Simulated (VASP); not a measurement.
# AlPt (an interface model) in VASP: single point with PBEsol

Aim: the single point of AlPt (an interface model) with PBEsol.

Program: VASP 6.6.1. These are calculated values, not measurements. Logs are shortened: lines on timing, memory, paths and dates and some standing lists are left out, and cuts for length are marked.

## (1) The cell of the first run

The cell holds layers of an interface, 10 atoms: a = 2.770 Å, b = 2.770 Å, c = 28.014 Å, α = 60.29°, β = 60.29°, γ = 90.00°.

## (2) Single point, PBEsol

Input file INCAR:

```
SYSTEM = AlPt
  PREC = Accurate
  ENCUT = 400
  EDIFF = 1E-6
  ISMEAR = 0
  SIGMA = 0.1
  LREAL = .False.
  LASPH = .True.
  NELM = 120
  ALGO = Normal
  ISIF = 2
  LWAVE = .False.
  LCHARG = .False.
  GGA = PS
  NBANDS = 44
  GGA_COMPAT = .False.
```

Input file KPOINTS:

```
regular mesh
0
Gamma
  12 12 2
  0 0 0
```

Input file POSCAR:

```
AlPt
1.0
    2.7704872831      0.0000000000      0.0000000000
    0.0000000000      2.7704872831      0.0000000000
   13.8833946283     13.8833946283     19.9827308354
Pt Al
5 5
Direct
    0.3746123759      0.3746123759      0.0250216051
    0.3833360550      0.3833360550      0.1230577725
    0.3920597340      0.3920597340      0.2210939399
    0.4007834130      0.4007834130      0.3191301073
    0.4095070921      0.4095070921      0.4171662747
    0.4095070921      0.4095070921      0.5171662747
    0.4007834130      0.4007834130      0.6191301073
    0.3920597340      0.3920597340      0.7210939399
    0.3833360550      0.3833360550      0.8230577725
    0.3746123759      0.3746123759      0.9250216051
```

Potentials or basis: VASP PAW PBE potentials, release 64 (Pt, Al).

Launch:

```bash
$ cat potpaw_PBE.64/Pt/POTCAR potpaw_PBE.64/Al/POTCAR > POTCAR
$ mpirun -np 1 vasp_std > vasp.out
```

OUTCAR:

```text
SYSTEM = AlPt
   PREC = Accurate
   ENCUT = 400
   EDIFF = 1E-6
   ISMEAR = 0
   LREAL = .False.
   LASPH = .True.
   NELM = 120
   ISIF = 2
   GGA = PS

 ion  position               nearest neighbor table
   1  0.375  0.375  0.025-   2 2.77   2 2.77   2 2.77   2 2.77  10 2.80  10 2.80  10 2.80  10 2.80

   2  0.383  0.383  0.123-   1 2.77   3 2.77   1 2.77   1 2.77   3 2.77   3 2.77   3 2.77   1 2.77

   3  0.392  0.392  0.221-   4 2.77   2 2.77   4 2.77   4 2.77   2 2.77   2 2.77   4 2.77   2 2.77

   4  0.401  0.401  0.319-   5 2.77   3 2.77   3 2.77   3 2.77   5 2.77   5 2.77   3 2.77   5 2.77

   5  0.410  0.410  0.417-   4 2.77   4 2.77   4 2.77   4 2.77   6 2.80   6 2.80   6 2.80   6 2.80

   6  0.410  0.410  0.517-   5 2.80   5 2.80   5 2.80   5 2.80   7 2.82   7 2.83   7 2.83   7 2.83

   7  0.401  0.401  0.619-   8 2.82   6 2.82   6 2.83   6 2.83   8 2.83   8 2.83   6 2.83   8 2.83

   8  0.392  0.392  0.721-   7 2.82   9 2.82   7 2.83   9 2.83   9 2.83   7 2.83   9 2.83   7 2.83

   9  0.383  0.383  0.823-   8 2.82  10 2.82  10 2.83  10 2.83   8 2.83   8 2.83  10 2.83   8 2.83

  10  0.375  0.375  0.925-   1 2.80   1 2.80   1 2.80   1 2.80   9 2.82   9 2.83   9 2.83   9 2.83

  LATTYP: Found a base centered monoclinic cell.
 ALAT       =     3.9180606901
 B/A-ratio  =     1.0000000000
 C/A-ratio  =     5.1001708186
 COS(beta)  =    -0.0021909628

  Lattice vectors:

 A1 = (  -2.7704872831,   0.0000000000,   0.0000000000)
 A2 = (   0.0000000000,  -2.7704872831,   0.0000000000)
 A3 = (   0.0309582128,   0.0309582128,  19.9827308354)

Analysis of symmetry for initial positions (statically):
=====================================================================
 Subroutine PRICEL returns:
 Original cell was already a primitive cell.

 Routine SETGRP: Setting up the symmetry group for a
 base centered monoclinic supercell.

 Subroutine GETGRP returns: Found  4 space group operations
 (whereof  2 operations were pure point group operations)
 out of a pool of  4 trial point group operations.

The static configuration has the point symmetry C_1h.
 The point group associated with its full space group is C_2h.

Analysis of symmetry for dynamics (positions and initial velocities):
=====================================================================
 Subroutine PRICEL returns:
 Original cell was already a primitive cell.

 Routine SETGRP: Setting up the symmetry group for a
 base centered monoclinic supercell.

 Subroutine GETGRP returns: Found  4 space group operations
 (whereof  2 operations were pure point group operations)
 out of a pool of  4 trial point group operations.

The dynamic configuration has the point symmetry C_1h.
 The point group associated with its full space group is C_2h.

 Subroutine INISYM returns: Found  4 space group operations
 (whereof  2 operations are pure point group operations),
 and found     1 'primitive' translations

----------------------------------------------------------------------------------------

                                     Primitive cell

  volume of cell :     153.3794

  direct lattice vectors                    reciprocal lattice vectors
     2.770487283  0.000000000  0.000000000     0.360947334  0.000000000 -0.250775248
     0.000000000  2.770487283  0.000000000     0.000000000  0.360947334 -0.250775248
    13.883394628 13.883394628 19.982730835     0.000000000  0.000000000  0.050043210

  length of vectors
     2.770487283  2.770487283 28.014403875     0.439512461  0.439512461  0.050043210

  position of ions in fractional coordinates (direct lattice)
     0.374612376  0.374612376  0.025021605
     0.383336055  0.383336055  0.123057772
     0.392059734  0.392059734  0.221093940
     0.400783413  0.400783413  0.319130107
     0.409507092  0.409507092  0.417166275
     0.409507092  0.409507092  0.517166275
     0.400783413  0.400783413  0.619130107
     0.392059734  0.392059734  0.721093940
     0.383336055  0.383336055  0.823057773
     0.374612376  0.374612376  0.925021605

  ion indices of the primitive-cell ions
   primitive index   ion index
                 1           1
                 2           2
                 3           3
                 4           4
                 5           5
                 6           6
                 7           7
                 8           8
                 9           9
                10          10

----------------------------------------------------------------------------------------

 KPOINTS: regular mesh

Automatic generation of k-mesh.
 Grid dimensions read from file:
 generate k-points for:   12   12    2

 Generating k-lattice:

  Cartesian coordinates                     Fractional coordinates (reciprocal lattice)
     0.030078945  0.000000000 -0.020897937     0.083333333  0.000000000  0.000000000
     0.000000000  0.030078945 -0.020897937     0.000000000  0.083333333  0.000000000
     0.000000000  0.000000000  0.025021605     0.000000000  0.000000000  0.500000000

  Length of vectors
     0.036626038  0.036626038  0.025021605

  Shift w.r.t. Gamma in fractional coordinates (k-lattice)
     0.000000000  0.000000000  0.000000000

 Subroutine IBZKPT returns following result:
 ===========================================

 Found     86 irreducible k-points:

 Following reciprocal coordinates:
            Coordinates               Weight
  0.000000  0.000000  0.000000      1.000000
  0.083333  0.000000  0.000000      4.000000
  0.166667  0.000000  0.000000      4.000000
  0.250000  0.000000  0.000000      4.000000
  0.333333  0.000000  0.000000      4.000000
  0.416667  0.000000 -0.000000      4.000000
[... 16 lines left out ...]
  0.500000  0.166667  0.000000      4.000000
 -0.416667  0.166667  0.000000      4.000000
 [... further k-points ...]
   k-points           NKPTS =     86   k-points in BZ     NKDIM =     86   number of bands    NBANDS=     44
   number of dos      NEDOS =    301   number of ions     NIONS =     10
   total plane-waves  NPLWV =  62208
   dimension x,y,z NGX =    18 NGY =   18 NGZ =  192
   dimension x,y,z NGXF=    36 NGYF=   36 NGZF=  384
   ions per type =               5   5
   NGX,Y,Z   is equivalent  to a cutoff of  10.80, 10.80, 11.39 a.u.
   NGXF,Y,Z  is equivalent  to a cutoff of  21.60, 21.60, 22.79 a.u.
 SYSTEM =  AlPt
   PREC   = accura    normal or accurate (medium, high low for compatibility)
   ISTART =      0    job   : 0-new  1-cont  2-samecut
   ICHARG =      2    charge: 1-file 2-atom 10-const
   ISPIN  =      1    spin polarized calculation?
   LNONCOLLINEAR =      F non collinear calculations
   LSORBIT =      F    spin-orbit coupling
   LASPH  =      T    aspherical Exc in radial PAW
   ENCUT  =  400.0 eV  29.40 Ry    5.42 a.u.   4.52  4.52 45.68*2*pi/ulx,y,z
   NELM   =    120;   NELMIN=  2; NELMDL= -5     # of ELM steps
   EDIFF  = 0.1E-05   stopping-criterion for ELM
   LREAL  =      F    real-space projection
   EDIFFG = 0.1E-04   stopping-criterion for IOM
   NSW    =      0    number of steps for IOM
   IBRION =     -1    ionic relax: 0-MD 1-quasi-New 2-CG
   NFREE  =      0    steps in history (QN), initial steepest desc. (CG)
   ISIF   =      2    stress and relaxation
   ISYM   =      2    0-nonsym 1-usesym 2-fastsym
   POTIM  = 0.5000    time-step for ionic-motion
   TEBEG  =    0.0;   TEEND  =   0.0 temperature during run
   PSTRESS=    0.0 pullay stress
   NELECT =      65.0000    total number of electrons
   NUPDOWN=      -1.0000    fix difference up-down
   EMIN   =  10.00;   EMAX   =-10.00  energy-range for DOS
   EFERMI =   0.00;   METHOD = LEGACY
   ISMEAR =     0;   SIGMA  =   0.10  broadening in eV -4-tet -1-fermi 0-gaus
   EFERMI_NEDOS =   21; number of points for ismear=-14 and -15
   IALGO  =     38    algorithm
   IMIX   =      4    mixing-type and parameters
     AMIX     =   0.40;   BMIX     =  1.00
     AMIX_MAG =   1.60;   BMIX_MAG =  1.00
  volume/ion in A,a.u.               =      15.34       103.51
  Fermi-wavevector in a.u.,A,eV,Ry     =   1.229675  2.323748 20.573367  1.512100
  Thomas-Fermi vector in A             =   2.364553
   LORBIT       =      0    0 simple, 1 ext, 2 COOP (PROOUT), +10 PAW based schemes
   GGA     = PS    functional components
   LHFCALC =     F    Hartree Fock is set to
   AEXX    =    0.0000 exact exchange contribution
   IVDW    =     0    specifies the selected vdW correction
   LEPSILON=     F    determine dielectric tensor
   LRPA    =     F    only Hartree local field effects (RPA)
 non-spin polarized calculation
 Gauss-broadening in eV      SIGMA  =   0.10
  energy-cutoff  :      400.00
  volume of cell :      153.38
 maximum number of plane-waves:      2845
   NGX =  9   NGY =  9   NGZ = 91

 number of electron      64.9999998 magnetization

 Free energy of the ion-electron system (eV)
  ---------------------------------------------------
  ext. energy  EPLUGINS =         0.00000000
  ---------------------------------------------------
  free energy    TOTEN  =       -56.91556655 eV

  energy without entropy =      -56.86740253  energy(sigma->0) =      -56.89148454

 E-fermi :   9.8076     XC(G=0): -12.0151

 val. band max:        9.8066389238   @ k =   0.3333   0.3333   0.5000
 cond. band min:       9.8092300982   @ k =  -0.4167   0.4167   0.0000
 fundamental gap:      0.0025911743
 Fermi energy:         9.8075953869

 k-point     1 :       0.0000    0.0000    0.0000
  band No.  band energies     occupation
      1      -1.4986      2.00000
      2      -0.9396      2.00000
      3      -0.4314      2.00000
      4       0.5373      2.00000
      5       0.6208      2.00000
      6       2.2983      2.00000
[... 36 lines left out ...]
     43      17.1168      0.00000
     44      17.1180      0.00000
[... 1040 lines left out ...]
      4       3.1909      2.00000
      5       3.3811      2.00000
      6       3.5424      2.00000
[... 36 lines left out ...]
     43      14.8950      0.00000
     44      15.4575      0.00000

 [... further k-points ...]

------------------------ aborting loop because EDIFF is reached ----------------------------------------

  FORCE on cell =-STRESS in cart. coord.  units (eV):
  Direction    XX          YY          ZZ          XY          YZ          ZX
  --------------------------------------------------------------------------------------
  -------------------------------------------------------------------------------------
  Total        0.5966887      0.5966887     -3.9487173      0.0369936     -0.0779256     -0.0779255
  in kB        6.2329157      6.2329157    -41.2476740      0.3864290     -0.8139979     -0.8139979
  external PRESSURE =      -9.5939476 kB  Pullay stress =       0.0000000 kB

 VOLUME and BASIS-vectors are now :
 -----------------------------------------------------------------------------
  energy-cutoff  :      400.00
  volume of cell :      153.38
      direct lattice vectors                 reciprocal lattice vectors
     2.770487283  0.000000000  0.000000000     0.360947334  0.000000000 -0.250775248
     0.000000000  2.770487283  0.000000000     0.000000000  0.360947334 -0.250775248
    13.883394628 13.883394628 19.982730835     0.000000000  0.000000000  0.050043210

 POSITION                                       TOTAL-FORCE (eV/Angst)
 -----------------------------------------------------------------------------------
      1.38524      1.38524      0.50000        -0.000376     -0.000376     -2.029707
      2.77049      2.77049      2.45903        -0.001228     -0.001228      0.446321
      4.15573      4.15573      4.41806        -0.000000     -0.000000      0.000000
      5.54097      5.54097      6.37709         0.001228      0.001228     -0.446321
      6.92622      6.92622      8.33612         0.000376      0.000376      2.029707
      8.31456      8.31456     10.33439         0.005366      0.005366     -1.491102
      9.70599      9.70599     12.37191        -0.000442     -0.000442      0.020351
     11.09743     11.09743     14.40943        -0.000000     -0.000000      0.000000
     12.48886     12.48886     16.44694         0.000442      0.000442     -0.020351
     13.88030     13.88030     18.48446        -0.005366     -0.005366      1.491102
 -----------------------------------------------------------------------------------
    total drift:                               -0.000005     -0.000005      0.000014

  FREE ENERGIE OF THE ION-ELECTRON SYSTEM (eV)
  ---------------------------------------------------
  free  energy   TOTEN  =       -56.9155665477 eV

  energy  without entropy=      -56.8674025276  energy(sigma->0) =      -56.89148454
```

Wall time 11 min (1 thread of Oxide Virtual Turin-like, shared host); peak memory 0.4 GiB.

What came out:

- Free energy: -56.9156 eV
- Pressure: -1.0 GPa
- Largest force: 2.030 eV/Å
- Band gap on the k mesh: zero (an odd number of electrons rules out a gap without spin polarisation)

Forces on the atoms (eV/Å):
```
Pt   0.000  0.000 -2.030
Pt  -0.001 -0.001  0.446
Pt   0.000  0.000  0.000
Pt   0.001  0.001 -0.446
Pt   0.000  0.000  2.030
Al   0.005  0.005 -1.491
Al   0.000  0.000  0.020
Al   0.000  0.000  0.000
Al   0.000  0.000 -0.020
Al  -0.005 -0.005  1.491
```

Stress tensor (GPa, compression positive):
```
 0.62  0.04 -0.08
 0.04  0.62 -0.08
-0.08 -0.08 -4.12
```

Caveat: the PAW data sets were made with another functional, which shifts forces and pressure a little; spin-orbit coupling is left out, which moves the levels of the heavy elements.
